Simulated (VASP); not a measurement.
# InCuO (Pmmn) in VASP: a series of runs

InCuO is run at these levels: PBE; tasks: single point.

All numbers are computed with VASP 6.6.1; they aren't measurements. Logs are shortened: lines on timing, memory, paths and dates and some standing lists are left out, and cuts for length are marked.

**1. The cell of the first run**

Symmetry: Pmmn, No. 59, orthorhombic system. Conventional cell: a = 3.425 Å, b = 4.125 Å, c = 6.354 Å, α = 90.00°, β = 90.00°, γ = 90.00°. In (site symmetry mm2) has 4 O at 2.19 to 2.21 Å and 4 Cu at 2.75 to 2.89 Å within 2.9 Å. Cu (site symmetry mm2) has 6 Cu at 2.68 to 3.42 Å and 4 In at 2.75 to 2.89 Å and 2 O at 2.83 to 3.52 Å within 3.6 Å. Within 2.9 Å of O (site symmetry mm2) lie 4 In at 2.19 to 2.21 Å and 4 O at 2.74 Å and 1 Cu at 2.83 Å.

The cell was generated, and may not be a known phase.

**2. Single point, PBE**

The input, INCAR:

```
PREC = Accurate ; ENCUT = 600
EDIFF = 1E-6 ; ISMEAR = 0
SIGMA = 0.1 ; LREAL = F
LASPH = T ; NELM = 120
ALGO = Normal ; ISIF = 2
LWAVE = F ; LCHARG = F
GGA = PE ; NBANDS = 39
GGA_COMPAT = F
```

The input, KPOINTS:

```
regular mesh
0
Gamma
  10 8 6
```

The input, POSCAR:

```
InCuO
1.0
    3.4246069562      0.0000000000      0.0000000000
    0.0000000000      4.1250807835      0.0000000000
    0.0000000000      0.0000000000      6.3540652091
In Cu O
2 2 2
Direct
    0.0000000000      0.5000000000      0.1712511978
    0.5000000000      0.0000000000      0.8287488022
    0.5000000000      0.5000000000      0.5097324563
    0.0000000000      0.0000000000      0.4902675437
    0.5000000000      0.5000000000      0.9551741344
    0.0000000000      0.0000000000      0.0448258656
```

Potentials or basis: VASP PAW PBE potentials, release 64 (In_d, Cu, O).

Command:

```
$ cat potpaw_PBE.64/In_d/POTCAR potpaw_PBE.64/Cu/POTCAR potpaw_PBE.64/O/POTCAR > POTCAR
$ mpirun -np 1 vasp_std > vasp.out
```

OUTCAR:

```text
PREC = Accurate
   ENCUT = 600
   EDIFF = 1E-6
   ISMEAR = 0
   LREAL = F
   LASPH = T
   NELM = 120
   ISIF = 2
   GGA = PE

 ion  position               nearest neighbor table
   1  0.000  0.500  0.171-   5 2.19   5 2.19   6 2.21   6 2.21   3 2.75   3 2.75   4 2.89   4 2.89
                             2 3.45   2 3.45   2 3.45   2 3.45
   2  0.500  0.000  0.829-   6 2.19   6 2.19   5 2.21   5 2.21   4 2.75   4 2.75   3 2.89   3 2.89
                             1 3.45   1 3.45   1 3.45   1 3.45
   3  0.500  0.500  0.510-   4 2.68   4 2.68   4 2.68   4 2.68   1 2.75   1 2.75   2 2.89   2 2.89

   4  0.000  0.000  0.490-   3 2.68   3 2.68   3 2.68   3 2.68   2 2.75   2 2.75   1 2.89   1 2.89

   5  0.500  0.500  0.955-   1 2.19   1 2.19   2 2.21   2 2.21
   6  0.000  0.000  0.045-   2 2.19   2 2.19   1 2.21   1 2.21

  LATTYP: Found a simple orthorhombic cell.
 ALAT       =     3.4246069562
 B/A-ratio  =     1.2045413784
 C/A-ratio  =     1.8554144433

  Lattice vectors:

 A1 = (   3.4246069562,   0.0000000000,   0.0000000000)
 A2 = (   0.0000000000,   4.1250807835,   0.0000000000)
 A3 = (   0.0000000000,   0.0000000000,   6.3540652091)

Analysis of symmetry for initial positions (statically):
=====================================================================
 Subroutine PRICEL returns:
 Original cell was already a primitive cell.

 Routine SETGRP: Setting up the symmetry group for a
 simple orthorhombic supercell.

 Subroutine GETGRP returns: Found  8 space group operations
 (whereof  4 operations were pure point group operations)
 out of a pool of  8 trial point group operations.

The static configuration has the point symmetry C_2v.
 The point group associated with its full space group is D_2h.

Analysis of symmetry for dynamics (positions and initial velocities):
=====================================================================
 Subroutine PRICEL returns:
 Original cell was already a primitive cell.

 Routine SETGRP: Setting up the symmetry group for a
 simple orthorhombic supercell.

 Subroutine GETGRP returns: Found  8 space group operations
 (whereof  4 operations were pure point group operations)
 out of a pool of  8 trial point group operations.

The dynamic configuration has the point symmetry C_2v.
 The point group associated with its full space group is D_2h.

 Subroutine INISYM returns: Found  8 space group operations
 (whereof  4 operations are pure point group operations),
 and found     1 'primitive' translations

----------------------------------------------------------------------------------------

                                     Primitive cell

  volume of cell :      89.7625

  direct lattice vectors                    reciprocal lattice vectors
     3.424606956  0.000000000  0.000000000     0.292004313  0.000000000  0.000000000
     0.000000000  4.125080783  0.000000000     0.000000000  0.242419495  0.000000000
     0.000000000  0.000000000  6.354065209     0.000000000  0.000000000  0.157379562

  length of vectors
     3.424606956  4.125080783  6.354065209     0.292004313  0.242419495  0.157379562

  position of ions in fractional coordinates (direct lattice)
     0.000000000  0.500000000  0.171251198
     0.500000000  0.000000000  0.828748802
     0.500000000  0.500000000  0.509732456
     0.000000000  0.000000000  0.490267544
     0.500000000  0.500000000  0.955174134
     0.000000000  0.000000000  0.044825866

  ion indices of the primitive-cell ions
   primitive index   ion index
                 1           1
                 2           2
                 3           3
                 4           4
                 5           5
                 6           6

----------------------------------------------------------------------------------------

 KPOINTS: regular mesh

Automatic generation of k-mesh.
 Grid dimensions read from file:
 generate k-points for:   10    8    6

 Generating k-lattice:

  Cartesian coordinates                     Fractional coordinates (reciprocal lattice)
     0.029200431  0.000000000  0.000000000     0.100000000  0.000000000  0.000000000
     0.000000000  0.030302437  0.000000000     0.000000000  0.125000000  0.000000000
     0.000000000  0.000000000  0.026229927     0.000000000  0.000000000  0.166666667

  Length of vectors
     0.029200431  0.030302437  0.026229927

  Shift w.r.t. Gamma in fractional coordinates (k-lattice)
     0.000000000  0.000000000  0.000000000

 Subroutine IBZKPT returns following result:
 ===========================================

 Found    120 irreducible k-points:

 Following reciprocal coordinates:
            Coordinates               Weight
  0.000000  0.000000  0.000000      1.000000
  0.100000  0.000000  0.000000      2.000000
  0.200000  0.000000  0.000000      2.000000
  0.300000  0.000000  0.000000      2.000000
  0.400000  0.000000  0.000000      2.000000
  0.500000  0.000000  0.000000      1.000000
[... 16 lines left out ...]
  0.400000  0.375000  0.000000      4.000000
  0.500000  0.375000  0.000000      2.000000
 [... further k-points ...]
   k-points           NKPTS =    120   k-points in BZ     NKDIM =    120   number of bands    NBANDS=     39
   number of dos      NEDOS =    301   number of ions     NIONS =      6
   total plane-waves  NPLWV =  54432
   dimension x,y,z NGX =    28 NGY =   36 NGZ =   54
   dimension x,y,z NGXF=    56 NGYF=   72 NGZF=  108
   ions per type =               2   2   2
   NGX,Y,Z   is equivalent  to a cutoff of  13.59, 14.51, 14.13 a.u.
   NGXF,Y,Z  is equivalent  to a cutoff of  27.18, 29.02, 28.26 a.u.
 SYSTEM =  unknown system
   PREC   = accura    normal or accurate (medium, high low for compatibility)
   ISTART =      0    job   : 0-new  1-cont  2-samecut
   ICHARG =      2    charge: 1-file 2-atom 10-const
   ISPIN  =      1    spin polarized calculation?
   LNONCOLLINEAR =      F non collinear calculations
   LSORBIT =      F    spin-orbit coupling
   LASPH  =      T    aspherical Exc in radial PAW
   ENCUT  =  600.0 eV  44.10 Ry    6.64 a.u.   6.84  8.24 12.69*2*pi/ulx,y,z
   NELM   =    120;   NELMIN=  2; NELMDL= -5     # of ELM steps
   EDIFF  = 0.1E-05   stopping-criterion for ELM
   LREAL  =      F    real-space projection
   EDIFFG = 0.1E-04   stopping-criterion for IOM
   NSW    =      0    number of steps for IOM
   IBRION =     -1    ionic relax: 0-MD 1-quasi-New 2-CG
   NFREE  =      0    steps in history (QN), initial steepest desc. (CG)
   ISIF   =      2    stress and relaxation
   ISYM   =      2    0-nonsym 1-usesym 2-fastsym
   POTIM  = 0.5000    time-step for ionic-motion
   TEBEG  =    0.0;   TEEND  =   0.0 temperature during run
   PSTRESS=    0.0 pullay stress
   NELECT =      60.0000    total number of electrons
   NUPDOWN=      -1.0000    fix difference up-down
   EMIN   =  10.00;   EMAX   =-10.00  energy-range for DOS
   EFERMI =   0.00;   METHOD = LEGACY
   ISMEAR =     0;   SIGMA  =   0.10  broadening in eV -4-tet -1-fermi 0-gaus
   EFERMI_NEDOS =   21; number of points for ismear=-14 and -15
   IALGO  =     38    algorithm
   IMIX   =      4    mixing-type and parameters
     AMIX     =   0.40;   BMIX     =  1.00
     AMIX_MAG =   1.60;   BMIX_MAG =  1.00
  volume/ion in A,a.u.               =      14.96       100.96
  Fermi-wavevector in a.u.,A,eV,Ry     =   1.431398  2.704949 27.876966  2.048899
  Thomas-Fermi vector in A             =   2.551139
   LORBIT       =      0    0 simple, 1 ext, 2 COOP (PROOUT), +10 PAW based schemes
   GGA     = PE    functional components
   LHFCALC =     F    Hartree Fock is set to
   AEXX    =    0.0000 exact exchange contribution
   IVDW    =     0    specifies the selected vdW correction
   LEPSILON=     F    determine dielectric tensor
   LRPA    =     F    only Hartree local field effects (RPA)
 non-spin polarized calculation
 Gauss-broadening in eV      SIGMA  =   0.10
  energy-cutoff  :      600.00
  volume of cell :       89.76
 maximum number of plane-waves:      3028
 NGX is ok and might be reduce to    28
   NGX = 13   NGY = 17   NGZ = 25

 number of electron      59.9999990 magnetization

 Free energy of the ion-electron system (eV)
  ---------------------------------------------------
  ext. energy  EPLUGINS =         0.00000000
  ---------------------------------------------------
  free energy    TOTEN  =       -26.52262533 eV

  energy without entropy =      -26.51851386  energy(sigma->0) =      -26.52056959

 E-fermi :   6.8712     XC(G=0): -11.0392

 val. band max:        6.8680514750   @ k =   0.2000   0.1250   0.0000
 cond. band min:       6.8734166641   @ k =   0.3000   0.0000   0.1667
 fundamental gap:      0.0053651891
 Fermi energy:         6.8712095397

 k-point     1 :       0.0000    0.0000    0.0000
  band No.  band energies     occupation
      1     -12.4604      2.00000
      2     -11.4723      2.00000
      3      -7.5736      2.00000
      4      -7.5533      2.00000
      5      -7.5241      2.00000
      6      -7.4963      2.00000
[... 31 lines left out ...]
     38      15.1388      0.00000
     39      15.8145      0.00000

 k-point     2 :       0.1000    0.0000    0.0000
  band No.  band energies     occupation
      1     -12.4300      2.00000
      2     -11.4915      2.00000
      3      -7.5490      2.00000
      4      -7.5455      2.00000
      5      -7.5280      2.00000
      6      -7.4729      2.00000
[... 31 lines left out ...]
     38      14.1083      0.00000
     39      16.8975      0.00000

 k-point     3 :       0.2000    0.0000    0.0000
  band No.  band energies     occupation
      1     -12.3443      2.00000
      2     -11.5490      2.00000
      3      -7.5381      2.00000
      4      -7.5294      2.00000
      5      -7.4718      2.00000
      6      -7.4121      2.00000
[... 832 lines left out ...]
 k-point    23 :       0.4000    0.3750    0.0000
  band No.  band energies     occupation
      1     -11.8452      2.00000
      2     -11.7249      2.00000
      3      -7.4446      2.00000
      4      -7.4348      2.00000
      5      -7.4259      2.00000
      6      -7.3682      2.00000
[... 31 lines left out ...]
     38      14.9070      0.00000
     39      15.2770      0.00000

 k-point    24 :       0.5000    0.3750    0.0000
  band No.  band energies     occupation
      1     -11.7792      2.00000
      2     -11.7792      2.00000
      3      -7.4442      2.00000
      4      -7.4442      2.00000
      5      -7.3862      2.00000
      6      -7.3862      2.00000
[... 31 lines left out ...]
     38      14.2646      0.00000
     39      15.8291      0.00000

 [... further k-points ...]

------------------------ aborting loop because EDIFF is reached ----------------------------------------

  FORCE on cell =-STRESS in cart. coord.  units (eV):
  Direction    XX          YY          ZZ          XY          YZ          ZX
  --------------------------------------------------------------------------------------
  -------------------------------------------------------------------------------------
  Total        0.2458717      0.2428530      0.1197581      0.0000000      0.0000000      0.0000000
  in kB        4.3885823      4.3347018      2.1375714      0.0000000      0.0000000      0.0000000
  external PRESSURE =       3.6202852 kB  Pullay stress =       0.0000000 kB

 VOLUME and BASIS-vectors are now :
 -----------------------------------------------------------------------------
  energy-cutoff  :      600.00
  volume of cell :       89.76
      direct lattice vectors                 reciprocal lattice vectors
     3.424606956  0.000000000  0.000000000     0.292004313  0.000000000  0.000000000
     0.000000000  4.125080783  0.000000000     0.000000000  0.242419495  0.000000000
     0.000000000  0.000000000  6.354065209     0.000000000  0.000000000  0.157379562

 POSITION                                       TOTAL-FORCE (eV/Angst)
 -----------------------------------------------------------------------------------
      0.00000      2.06254      1.08814         0.000000      0.000000      0.041186
      1.71230      0.00000      5.26592         0.000000      0.000000     -0.041186
      1.71230      2.06254      3.23887         0.000000      0.000000      0.011241
      0.00000      0.00000      3.11519         0.000000      0.000000     -0.011241
      1.71230      2.06254      6.06924         0.000000      0.000000     -0.023637
      0.00000      0.00000      0.28483         0.000000      0.000000      0.023637
 -----------------------------------------------------------------------------------
    total drift:                                0.000000      0.000000      0.000000

  FREE ENERGIE OF THE ION-ELECTRON SYSTEM (eV)
  ---------------------------------------------------
  free  energy   TOTEN  =       -26.5226253311 eV

  energy  without entropy=      -26.5185138569  energy(sigma->0) =      -26.52056959
```

Run time: 15 min. Hardware: 1 thread of Oxide Virtual Turin-like, shared host; peak memory 0.52 GiB.

Results:

```yaml
Free_energy: -26.5226 eV
Pressure: 0.4 GPa
Largest_force: 0.041 eV/Å
Band_gap_on_the_k_mesh: zero (bands 30 and 31 overlap by 0.51 eV)
```

Forces in eV/Å, atoms in the order of the input:
```
In   0.000  0.000  0.041
In   0.000  0.000 -0.041
Cu   0.000  0.000  0.011
Cu   0.000  0.000 -0.011
O    0.000  0.000 -0.024
O    0.000  0.000  0.024
```

Caveat: spin-orbit coupling is left out, which moves the levels of the heavy elements. With open d or f shells a metallic result of PBE can be an artefact of self-interaction; +U or a hybrid may open a gap.

[end of part 1 of 2]

The gap in the log of VASP goes by the Fermi energy; the results here count the filled bands.